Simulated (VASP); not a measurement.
# SiO2 in VASP: a series of runs, part 2 of 2

VASP 6.6.1. Earlier steps stand in the parts before.

## (3) Relaxation of the atoms, PBE+D3(BJ)

The input, INCAR:

```
ALGO = Normal
DIPOL = 0.5 0.5 0.500
EDIFF = 1E-7
EDIFFG = -0.04
ENCUT = 520
GGA = PE
GGA_COMPAT = False
IBRION = 2
IDIPOL = 3
ISIF = 2
ISMEAR = 0
IVDW = 12
LASPH = True
LCHARG = False
LDIPOL = True
LREAL = False
LWAVE = False
NELM = 120
NELMDL = -8
NELMIN = 4
NSW = 60
PREC = Accurate
SIGMA = 0.05
```

The input, KPOINTS:

```
k-points
0
Gamma
  12 12 1
```

The input, POSCAR:

```
SiO2
1.0
    2.6144843921      0.0000000000      0.0000000000
   -1.3072421960      2.2642099013      0.0000000000
    0.0000000000      0.0000000000     19.1731837164
Si O
1 2
Direct
    0.0000000000      0.0000000000      0.5000001954
    0.3333333333      0.6666666667      0.5566724793
    0.3333333333      0.6666666667      0.4433275207
```

Potentials or basis: VASP PAW PBE potentials, release 64 (Si, O).

The run is started by

```bash
$ cat potpaw_PBE.64/Si/POTCAR potpaw_PBE.64/O/POTCAR > POTCAR
$ mpirun -np 1 vasp_std > vasp.out
```

OUTCAR:

```text
EDIFF = 1E-7
   EDIFFG = -0.04
   ENCUT = 520
   GGA = PE
   IBRION = 2
   ISIF = 2
   ISMEAR = 0
   IVDW = 12
   LASPH = True
   LREAL = False
   NELM = 120
   NELMDL = -8
   NELMIN = 4
   NSW = 60
   PREC = Accurate
 IVDW          = 12

 ion  position               nearest neighbor table
   1  0.000  0.000  0.500-   2 1.86   2 1.86   2 1.86   3 1.86   3 1.86   3 1.86
   2  0.333  0.667  0.557-   1 1.86   1 1.86   1 1.86
   3  0.333  0.667  0.443-   1 1.86   1 1.86   1 1.86

  LATTYP: Found a hexagonal cell.
 ALAT       =     2.6144843921
 C/A-ratio  =     7.3334473804

  Lattice vectors:

 A1 = (   2.6144843921,   0.0000000000,   0.0000000000)
 A2 = (  -1.3072421960,   2.2642099013,   0.0000000000)
 A3 = (   0.0000000000,   0.0000000000,  19.1731837164)

Analysis of symmetry for initial positions (statically):
=====================================================================
 Subroutine PRICEL returns:
 Original cell was already a primitive cell.

 Routine SETGRP: Setting up the symmetry group for a
 hexagonal supercell.

 Subroutine GETGRP returns: Found 12 space group operations
 (whereof 12 operations were pure point group operations)
 out of a pool of 24 trial point group operations.

The static configuration has the point symmetry D_3h.

Analysis of symmetry for dynamics (positions and initial velocities):
=====================================================================
 Subroutine PRICEL returns:
 Original cell was already a primitive cell.

 Routine SETGRP: Setting up the symmetry group for a
 hexagonal supercell.

 Subroutine GETGRP returns: Found 12 space group operations
 (whereof 12 operations were pure point group operations)
 out of a pool of 24 trial point group operations.

The dynamic configuration has the point symmetry D_3h.

 Subroutine INISYM returns: Found 12 space group operations
 (whereof 12 operations are pure point group operations),
[... 129 lines left out ...]
 NGX is ok and might be reduce to    20
   NGX =  9   NGY =  9   NGZ = 71

 number of electron      16.0000007 magnetization

 dipolmoment           0.000000      0.000000     -0.000016 electrons x Angstroem

 Free energy of the ion-electron system (eV)
  ---------------------------------------------------
  ext. energy  EPLUGINS =         0.00000000
  ---------------------------------------------------
  free energy    TOTEN  =       -20.49212841 eV

  energy without entropy =      -20.49212841  energy(sigma->0) =      -20.49212841

 E-fermi :  -5.1241     XC(G=0):  -3.2060

 val. band max:       -5.3406415756   @ k =   0.3333   0.3333   0.0000
 cond. band min:      -1.9737356880   @ k =   0.0000   0.0000   0.0000
 fundamental gap:      3.3669058875
 Fermi energy:        -5.1241101144

 k-point     1 :       0.0000    0.0000    0.0000
  band No.  band energies     occupation
      1     -27.0303      2.00000
      2     -23.8117      2.00000
      3     -11.8609      2.00000
      4      -7.3611      2.00000
      5      -7.3611      2.00000
      6      -6.5145      2.00000
      7      -5.9805      2.00000
      8      -5.9805      2.00000
      9      -1.9737      0.00000
     10       2.9084      0.00000
     11       3.1058      0.00000
     12       3.8936      0.00000
[... 256 lines left out ...]
 k-point    19 :       0.3333    0.3333    0.0000
  band No.  band energies     occupation
      1     -24.3541      2.00000
      2     -21.9176      2.00000
      3     -13.2204      2.00000
      4     -12.9497      2.00000
      5     -10.2771      2.00000
      6      -9.4584      2.00000
      7      -9.3864      2.00000
      8      -5.3406      2.00000
      9       0.1665      0.00000
     10       2.4451      0.00000
     11       7.9993      0.00000
     12       8.4285      0.00000

------------------------ aborting loop because EDIFF is reached ----------------------------------------

 vacuum level on the upper side and lower side of the slab       (xc-potential included)        -0.077        -0.077

 Edisp (eV)   -0.40357

 E8    (eV) :    -0.1478

  FORCE on cell =-STRESS in cart. coord.  units (eV):
  Direction    XX          YY          ZZ          XY          YZ          ZX
  --------------------------------------------------------------------------------------
  -------------------------------------------------------------------------------------
  Total       0.15418     0.15418     0.02964     0.00000     0.00000     0.00000
  in kB       2.17636     2.17636     0.41839     0.00000     0.00000     0.00000
  external pressure =        1.59 kB  Pullay stress =        0.00 kB

 VOLUME and BASIS-vectors are now :
 -----------------------------------------------------------------------------
  energy-cutoff  :      520.00
  volume of cell :      113.50
      direct lattice vectors                 reciprocal lattice vectors
     2.614484392  0.000000000  0.000000000     0.382484594  0.220827583  0.000000000
    -1.307242196  2.264209901  0.000000000     0.000000000  0.441655166  0.000000000
     0.000000000  0.000000000 19.173183716     0.000000000  0.000000000  0.052156179

 POSITION                                       TOTAL-FORCE (eV/Angst)
 -----------------------------------------------------------------------------------
      0.00000      0.00000      9.58660         0.000000     -0.000000      0.000000
     -0.00000      1.50947     10.67318        -0.000000      0.000000      0.039803
     -0.00000      1.50947      8.50000        -0.000000      0.000000     -0.039803
 -----------------------------------------------------------------------------------
    total drift:                                0.000000     -0.000000     -0.001688

  FREE ENERGIE OF THE ION-ELECTRON SYSTEM (eV)
  ---------------------------------------------------
  free  energy   TOTEN  =       -20.8956945554 eV

  energy  without entropy=      -20.8956945554  energy(sigma->0) =      -20.89569456

 reached required accuracy - stopping structural energy minimisation

 vacuum level on the upper side and lower side of the slab         3.346         3.346
```

It took 53 s on 1 thread of AMD EPYC 7R13, shared host; peak memory 0.2 GiB.

What came out:

```yaml
Free_energy: -20.8957 eV
Largest_force_after_relaxing: 0.040 eV/Å
Band_gap_on_the_k_mesh: 3.37 eV, indirect (least direct gap 4.01 eV)
Dispersion_energy_per_atom: -0.135 eV
```

Forces on the atoms (eV/Å):
```
Si   0.000  0.000  0.000
O    0.000  0.000  0.040
O    0.000  0.000 -0.040
```

Final structure:
```cif
data_structure
_symmetry_space_group_name_H-M 'P 1'
_symmetry_Int_Tables_number 1
_cell_length_a 2.6145
_cell_length_b 2.6145
_cell_length_c 19.1732
_cell_angle_alpha 90.000
_cell_angle_beta 90.000
_cell_angle_gamma 120.000
_cell_volume 113.50
loop_
_atom_site_label
_atom_site_type_symbol
_atom_site_fract_x
_atom_site_fract_y
_atom_site_fract_z
_atom_site_occupancy
Si1 Si 0.00000 0.00000 0.50000 1
O1 O 0.33333 0.66667 0.55667 1
O2 O 0.33333 0.66667 0.44333 1
```

Levels at points of the mesh, in eV from the valence-band top:
| k point | band 6 | band 7 | band 8 | band 9 | band 10 | band 11 |
| --- | --- | --- | --- | --- | --- | --- |
| (0.00, 0.00, 0.00) | -1.17 | -0.64 | -0.64 | 3.37 | 8.25 | 8.45 |
| (0.50, 0.00, 0.00) | -3.50 | -1.77 | -0.13 | 4.01 | 6.69 | 11.46 |

Caveat: the relaxation stopped at its first step, so nothing moved.

## (4) Single point, PBE+D3(BJ)

The input, INCAR:

```
SYSTEM = SiO2
PREC     = Accurate       ! precision mode
ENCUT    = 520            ! plane-wave cutoff, eV
EDIFF    = 1E-6           ! SCF threshold, eV
ISMEAR   = 0              ! smearing method
SIGMA    = 0.05           ! smearing width, eV
LREAL    = .False.        ! projectors in reciprocal space
LASPH    = .True.         ! aspherical terms in the spheres
NELM     = 120            ! most SCF steps
ALGO     = Normal         ! electronic algorithm
ISIF     = 2              ! what is computed and relaxed
LWAVE    = .False.        ! write WAVECAR
LCHARG   = .False.        ! write CHGCAR
LDIPOL   = .True.       
IDIPOL   = 3            
DIPOL    = 0.5 0.5 0.500
GGA      = PE             ! functional
IVDW     = 12             ! dispersion correction
NBANDS   = 15             ! bands
GGA_COMPAT= .False.      
NELMDL   = -8
```

The input, KPOINTS:

```
Automatic mesh
0
Gamma
  45 45 1
  0 0 0
```

POSCAR is that of step 3.

The run is started by

```bash
$ cat potpaw_PBE.64/Si/POTCAR potpaw_PBE.64/O/POTCAR > POTCAR
$ mpirun -np 1 vasp_std > vasp.out
```

Run time: 9.3 min. Hardware: 1 thread of AMD EPYC 7R13, shared host; peak memory 0.4 GiB.

It converged, with:

* Free energy: -20.8957 eV
* Largest force: 0.040 eV/Å
* Band gap on the k mesh: 3.37 eV, indirect (least direct gap 4.01 eV)
* Dispersion energy per atom: -0.135 eV

Forces in eV/Å, atoms in the order of the input:
```
Si   0.000  0.000  0.000
O    0.000  0.000  0.040
O    0.000  0.000 -0.040
```

Levels at points of the mesh, in eV from the valence-band top:
```tsv
k point	band 5	band 6	band 7	band 8	band 9	band 10	band 11	band 12
(0.00, 0.00, 0.00)	-2.02	-1.17	-0.64	-0.64	3.37	8.25	8.45	9.22
```

## (5) The runs side by side

```csv
task,cell,k mesh,gap on the mesh (eV),largest force (eV/Å)
single point,"a = 2.614, b = 2.614, c = 19.158 Å, angles 90.0, 90.0, 120.0°, 3 atoms",18 × 18 × 1,3.37,0.04
relaxation of the atoms,"atoms relaxed from a = 2.614, b = 2.614, c = 19.173 Å, angles 90.0, 90.0, 120.0°, 3 atoms",12 × 12 × 1,3.37,0.04
single point,"a = 2.614, b = 2.614, c = 19.173 Å, angles 90.0, 90.0, 120.0°, 3 atoms",45 × 45 × 1,3.37,0.04
```

Alike in all rows: level PBE+D3(BJ); potentials or basis VASP PAW PBE potentials, release 64 (Si, O); no spin polarisation; cutoff (eV) 520; smearing gaussian 0.05 eV.

Caveats: the relaxation stopped at its first step, so nothing moved (some runs).

Total energies depend on the potentials used, so only differences within one code and one set of settings carry meaning.
